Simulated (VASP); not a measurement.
Here is a VASP 6.6.1 calculation.

The input INCAR:

```
SYSTEM = Sc
ALGO = Normal
EDIFF = 1E-6
ENCUT = 520
GGA = PS
ISIF = 2
ISMEAR = 0
LASPH = .True.
LCHARG = .False.
LREAL = .False.
LWAVE = .False.
NBANDS = 12
NELM = 80
PREC = Accurate
SIGMA = 0.15
```

Contents of KPOINTS:

```
k-points
0
Gamma
  18 18 18
  0 0 0
```

File POSCAR:

```
Sc
1.0
    0.0000000000      2.1002125000      2.2705000000
    2.1002125000      0.0000000000      2.2705000000
    2.1002125000      2.1002125000      0.0000000000
Sc
1
Direct
    0.0000000000      0.0000000000      0.0000000000
```

Potentials or basis: VASP PAW PBE potentials, release 64 (Sc_sv).

Command:

```bash
$ cat potpaw_PBE.64/Sc_sv/POTCAR > POTCAR
$ mpirun -np 1 vasp_std > vasp.out
```

Estimate the pressure.

11.4 GPa.

Estimate the band gap on the k mesh.

zero (an odd number of electrons rules out a gap without spin polarisation).

Stress tensor (GPa, compression positive):
```
12.36  0.00  0.00
 0.00 12.36  0.00
 0.00  0.00  9.51
```

Caveat: the cell differs from its parent crystal (strain -0.0750 x Voigt [1, 1, 0, 0, 0, 0]); the cell stands under pressure; the PAW data sets were made with another functional, which shifts forces and pressure a little.

Run time: the PBEsol single point behind this took 31 s (wall time) on one MPI rank of Intel Xeon 6975P-C (Granite Rapids). The host was shared with other jobs, which can slow a run.
